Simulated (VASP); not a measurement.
# WSeS (r.b) in VASP: single point with PBEsol+D4

Aim: the single point of WSeS (r.b) with PBEsol+D4.

All numbers are computed with VASP 6.6.1; they aren't measurements. Logs are shortened: lines on timing, memory, paths and dates and some standing lists are left out, and cuts for length are marked.

### Step 1. The cell of the first run

The cell holds a slab with vacuum, 3 atoms: a = 3.238 Å, b = 3.238 Å, c = 24.520 Å, α = 90.00°, β = 90.00°, γ = 120.00°.

### Step 2. Single point, PBEsol+D4

Input file INCAR:

```
ALGO = Normal
DIPOL = 0.5 0.5 0.621
EDIFF = 1E-6
ENCUT = 400
GGA = PS
GGA_COMPAT = False
IDIPOL = 3
ISIF = 2
ISMEAR = 0
IVDW = 13
LASPH = True
LCHARG = False
LDIPOL = True
LREAL = False
LWAVE = False
NBANDS = 20
NELM = 120
NELMDL = -8
PREC = Accurate
SIGMA = 0.04
```

Input file KPOINTS:

```
k-points
0
Gamma
  12 12 1
```

Input file POSCAR:

```
WSeS
1.0
    3.2376258951      0.0000000000      0.0000000000
   -1.6188129476      2.8038662731      0.0000000000
    0.0000000000      0.0000000000     24.5200000000
S W Se
1 1 1
Direct
    0.3333333333      0.6666666667      0.5570062366
    0.6666666667      0.3333333333      0.6189133671
    0.3333333333      0.6666666667      0.6879400271
```

Potentials or basis: VASP PAW PBE potentials, release 64 (S, W_sv, Se).

Started as:

```bash
cat potpaw_PBE.64/S/POTCAR potpaw_PBE.64/W_sv/POTCAR potpaw_PBE.64/Se/POTCAR > POTCAR
mpirun -np 1 vasp_std > vasp.out
```

OUTCAR:

```text
EDIFF = 1E-6
   ENCUT = 400
   GGA = PS
   ISIF = 2
   ISMEAR = 0
   IVDW = 13
   LASPH = True
   LREAL = False
   NELM = 120
   NELMDL = -8
   PREC = Accurate

 ion  position               nearest neighbor table
   1  0.333  0.667  0.557-   2 2.41   2 2.41   2 2.41
   2  0.667  0.333  0.619-   1 2.41   1 2.41   1 2.41   3 2.52   3 2.52   3 2.52
   3  0.333  0.667  0.688-   2 2.52   2 2.52   2 2.52

  LATTYP: Found a hexagonal cell.
 ALAT       =     3.2376258951
 C/A-ratio  =     7.5734506686

  Lattice vectors:

 A1 = (   3.2376258951,   0.0000000000,   0.0000000000)
 A2 = (  -1.6188129476,   2.8038662731,   0.0000000000)
 A3 = (   0.0000000000,   0.0000000000,  24.5200000000)

Analysis of symmetry for initial positions (statically):
=====================================================================
 Subroutine PRICEL returns:
 Original cell was already a primitive cell.

 Routine SETGRP: Setting up the symmetry group for a
 hexagonal supercell.

 Subroutine GETGRP returns: Found  6 space group operations
 (whereof  6 operations were pure point group operations)
 out of a pool of 24 trial point group operations.

The static configuration has the point symmetry C_3v.

Analysis of symmetry for dynamics (positions and initial velocities):
=====================================================================
 Subroutine PRICEL returns:
 Original cell was already a primitive cell.

 Routine SETGRP: Setting up the symmetry group for a
 hexagonal supercell.

 Subroutine GETGRP returns: Found  6 space group operations
 (whereof  6 operations were pure point group operations)
 out of a pool of 24 trial point group operations.

The dynamic configuration has the point symmetry C_3v.

 Subroutine INISYM returns: Found  6 space group operations
 (whereof  6 operations are pure point group operations),
 and found     1 'primitive' translations

----------------------------------------------------------------------------------------

                                     Primitive cell

  volume of cell :     222.5894

  direct lattice vectors                    reciprocal lattice vectors
     3.237625895  0.000000000  0.000000000     0.308868298  0.178325195  0.000000000
    -1.618812948  2.803866273  0.000000000     0.000000000  0.356650390  0.000000000
     0.000000000  0.000000000 24.520000000     0.000000000  0.000000000  0.040783034

  length of vectors
     3.237625895  3.237625895 24.520000000     0.356650390  0.356650390  0.040783034

  position of ions in fractional coordinates (direct lattice)
     0.333333333  0.666666667  0.557006237
     0.666666667  0.333333333  0.618913367
     0.333333333  0.666666667  0.687940027

  ion indices of the primitive-cell ions
   primitive index   ion index
                 1           1
                 2           2
                 3           3

----------------------------------------------------------------------------------------

 KPOINTS: k-points

Automatic generation of k-mesh.
 Grid dimensions read from file:
 generate k-points for:   12   12    1

 Generating k-lattice:

  Cartesian coordinates                     Fractional coordinates (reciprocal lattice)
     0.025739025  0.014860433  0.000000000     0.083333333  0.000000000  0.000000000
     0.000000000  0.029720866  0.000000000     0.000000000  0.083333333  0.000000000
     0.000000000  0.000000000  0.040783034     0.000000000  0.000000000  1.000000000

  Length of vectors
     0.029720866  0.029720866  0.040783034

  Shift w.r.t. Gamma in fractional coordinates (k-lattice)
     0.000000000  0.000000000  0.000000000

 Subroutine IBZKPT returns following result:
 ===========================================

 Found     19 irreducible k-points:

 Following reciprocal coordinates:
            Coordinates               Weight
  0.000000  0.000000  0.000000      1.000000
  0.083333  0.000000  0.000000      6.000000
  0.166667  0.000000  0.000000      6.000000
  0.250000  0.000000  0.000000      6.000000
  0.333333  0.000000  0.000000      6.000000
  0.416667  0.000000  0.000000      6.000000
[... 11 lines left out ...]
  0.333333  0.250000  0.000000     12.000000
  0.333333  0.333333  0.000000      2.000000
   k-points           NKPTS =     19   k-points in BZ     NKDIM =     19   number of bands    NBANDS=     20
   number of dos      NEDOS =    301   number of ions     NIONS =      3
   total plane-waves  NPLWV =  92160
   dimension x,y,z NGX =    24 NGY =   24 NGZ =  160
   dimension x,y,z NGXF=    48 NGYF=   48 NGZF=  320
   ions per type =               1   1   1
   NGX,Y,Z   is equivalent  to a cutoff of  12.32, 12.32, 10.85 a.u.
   NGXF,Y,Z  is equivalent  to a cutoff of  24.65, 24.65, 21.70 a.u.
 SYSTEM =  unknown system
   PREC   = accura    normal or accurate (medium, high low for compatibility)
   ISTART =      0    job   : 0-new  1-cont  2-samecut
   ICHARG =      2    charge: 1-file 2-atom 10-const
   ISPIN  =      1    spin polarized calculation?
   LNONCOLLINEAR =      F non collinear calculations
   LSORBIT =      F    spin-orbit coupling
   LASPH  =      T    aspherical Exc in radial PAW
   ENCUT  =  400.0 eV  29.40 Ry    5.42 a.u.   5.28  5.28 39.99*2*pi/ulx,y,z
   NELM   =    120;   NELMIN=  2; NELMDL= -8     # of ELM steps
   EDIFF  = 0.1E-05   stopping-criterion for ELM
   LREAL  =      F    real-space projection
   EDIFFG = 0.1E-04   stopping-criterion for IOM
   NSW    =      0    number of steps for IOM
   IBRION =     -1    ionic relax: 0-MD 1-quasi-New 2-CG
   NFREE  =      0    steps in history (QN), initial steepest desc. (CG)
   ISIF   =      2    stress and relaxation
   ISYM   =      2    0-nonsym 1-usesym 2-fastsym
   POTIM  = 0.5000    time-step for ionic-motion
   TEBEG  =    0.0;   TEEND  =   0.0 temperature during run
   PSTRESS=    0.0 pullay stress
   NELECT =      26.0000    total number of electrons
   NUPDOWN=      -1.0000    fix difference up-down
   EMIN   =  10.00;   EMAX   =-10.00  energy-range for DOS
   EFERMI =   0.00;   METHOD = LEGACY
   ISMEAR =     0;   SIGMA  =   0.04  broadening in eV -4-tet -1-fermi 0-gaus
   EFERMI_NEDOS =   21; number of points for ismear=-14 and -15
   IALGO  =     38    algorithm
   IMIX   =      4    mixing-type and parameters
     AMIX     =   0.40;   BMIX     =  1.00
     AMIX_MAG =   1.60;   BMIX_MAG =  1.00
  volume/ion in A,a.u.               =      74.20       500.70
  Fermi-wavevector in a.u.,A,eV,Ry     =   0.800260  1.512272  8.713391  0.640416
  Thomas-Fermi vector in A             =   1.907522
   LORBIT       =      0    0 simple, 1 ext, 2 COOP (PROOUT), +10 PAW based schemes
   GGA     = PS    functional components
   LHFCALC =     F    Hartree Fock is set to
   AEXX    =    0.0000 exact exchange contribution
   IVDW    =    13    specifies the selected vdW correction
   LEPSILON=     F    determine dielectric tensor
   LRPA    =     F    only Hartree local field effects (RPA)
 non-spin polarized calculation
 Gauss-broadening in eV      SIGMA  =   0.04
  energy-cutoff  :      400.00
  volume of cell :      222.59
 maximum number of plane-waves:      4069
 NGX is ok and might be reduce to    24
   NGX = 11   NGY = 11   NGZ = 79

 dipolmoment           0.000000      0.000000      0.000016 electrons x Angstroem

 number of electron      26.0000005 magnetization

 dipolmoment           0.000000      0.000000     -0.033635 electrons x Angstroem

 Free energy of the ion-electron system (eV)
  ---------------------------------------------------
  ext. energy  EPLUGINS =         0.00000000
  ---------------------------------------------------
  free energy    TOTEN  =       -24.20508363 eV

  energy without entropy =      -24.20508363  energy(sigma->0) =      -24.20508363

 E-fermi :  -2.1893     XC(G=0):  -3.2178

 val. band max:       -2.4976687085   @ k =   0.3333   0.3333   0.0000
 cond. band min:      -0.8044212356   @ k =   0.3333   0.3333   0.0000
 fundamental gap:      1.6932474729
 Fermi energy:        -2.1892607102

 k-point     1 :       0.0000    0.0000    0.0000
  band No.  band energies     occupation
      1     -76.4152      2.00000
      2     -40.6672      2.00000
      3     -40.5261      2.00000
      4     -40.5261      2.00000
      5     -17.3305      2.00000
      6     -15.7415      2.00000
[... 12 lines left out ...]
     19       2.7287      0.00000
     20       3.0217      0.00000

 k-point     2 :       0.0833    0.0000    0.0000
  band No.  band energies     occupation
      1     -76.4143      2.00000
      2     -40.6636      2.00000
      3     -40.5454      2.00000
      4     -40.5306      2.00000
      5     -17.2201      2.00000
      6     -15.6936      2.00000
[... 12 lines left out ...]
     19       3.0271      0.00000
     20       3.1603      0.00000

 k-point     3 :       0.1667    0.0000    0.0000
  band No.  band energies     occupation
      1     -76.4119      2.00000
      2     -40.6539      2.00000
      3     -40.5975      2.00000
      4     -40.5428      2.00000
      5     -16.9043      2.00000
      6     -15.5577      2.00000
[... 12 lines left out ...]
     19       3.5172      0.00000
     20       3.5788      0.00000

 k-point     4 :       0.2500    0.0000    0.0000
  band No.  band energies     occupation
      1     -76.4086      2.00000
      2     -40.6681      2.00000
      3     -40.6406      2.00000
      4     -40.5595      2.00000
      5     -16.4309      2.00000
      6     -15.3579      2.00000
[... 314 lines left out ...]
 k-point    18 :       0.3333    0.2500    0.0000
  band No.  band energies     occupation
      1     -76.4008      2.00000
      2     -40.7584      2.00000
      3     -40.6736      2.00000
      4     -40.6090      2.00000
      5     -15.0187      2.00000
      6     -14.7617      2.00000
[... 12 lines left out ...]
     19       4.9917      0.00000
     20       6.3765      0.00000

 k-point    19 :       0.3333    0.3333    0.0000
  band No.  band energies     occupation
      1     -76.4003      2.00000
      2     -40.7368      2.00000
      3     -40.7070      2.00000
      4     -40.6073      2.00000
      5     -14.9273      2.00000
      6     -14.7159      2.00000
[... 12 lines left out ...]
     19       4.3169      0.00000
     20       6.6813      0.00000

------------------------ aborting loop because EDIFF is reached ----------------------------------------

 vacuum level on the upper side and lower side of the slab       (xc-potential included)        -0.374         0.316

  DFT-D4 for vdW energy calculation

  Edisp (eV):   -0.54007

  FORCE on cell =-STRESS in cart. coord.  units (eV):
  Direction    XX          YY          ZZ          XY          YZ          ZX
  --------------------------------------------------------------------------------------
  -------------------------------------------------------------------------------------
  Total      -1.28024    -1.28024     0.16555     0.00000    -0.00000    -0.00000
  in kB      -9.21505    -9.21505     1.19160     0.00000    -0.00000    -0.00000
  external pressure =       -5.75 kB  Pullay stress =        0.00 kB

 VOLUME and BASIS-vectors are now :
 -----------------------------------------------------------------------------
  energy-cutoff  :      400.00
  volume of cell :      222.59
      direct lattice vectors                 reciprocal lattice vectors
     3.237625895  0.000000000  0.000000000     0.308868298  0.178325195  0.000000000
    -1.618812948  2.803866273  0.000000000     0.000000000  0.356650390  0.000000000
     0.000000000  0.000000000 24.520000000     0.000000000  0.000000000  0.040783034

 POSITION                                       TOTAL-FORCE (eV/Angst)
 -----------------------------------------------------------------------------------
     -0.00000      1.86924     13.65779        -0.000000      0.000000     -0.056102
      1.61881      0.93462     15.17576         0.000000     -0.000000     -0.003228
     -0.00000      1.86924     16.86829        -0.000000      0.000000      0.059330
 -----------------------------------------------------------------------------------
    total drift:                                0.000000      0.000000     -0.000134

  FREE ENERGIE OF THE ION-ELECTRON SYSTEM (eV)
  ---------------------------------------------------
  free  energy   TOTEN  =       -24.7451585840 eV

  energy  without entropy=      -24.7451585840  energy(sigma->0) =      -24.74515858

 vacuum level on the upper side and lower side of the slab         2.592         3.274
```

It took 3.2 min on 1 thread of Intel Xeon 8259CL, shared host; peak memory 0.3 GiB.

What came out:

```yaml
Free_energy: -24.7452 eV
Largest_force: 0.059 eV/Å
Band_gap_on_the_k_mesh: 1.69 eV, direct
Dispersion_energy_per_atom: -0.180 eV
```

Forces in eV/Å, atoms in the order of the input:
```
S    0.000  0.000 -0.056
W    0.000  0.000 -0.003
Se   0.000  0.000  0.059
```

Levels at points of the mesh, in eV from the valence-band top:
| k point | band 10 | band 11 | band 12 | band 13 | band 14 | band 15 | band 16 | band 17 |
| --- | --- | --- | --- | --- | --- | --- | --- | --- |
| (0.00, 0.00, 0.00) | -2.16 | -1.31 | -1.31 | -0.01 | 2.98 | 2.98 | 3.27 | 3.27 |
| (0.50, 0.00, 0.00) | -3.26 | -2.07 | -1.02 | -0.90 | 2.67 | 3.03 | 3.89 | 4.71 |

Caveat: the PAW data sets were made with another functional, which shifts forces and pressure a little; spin-orbit coupling is left out, which moves the levels of the heavy elements.
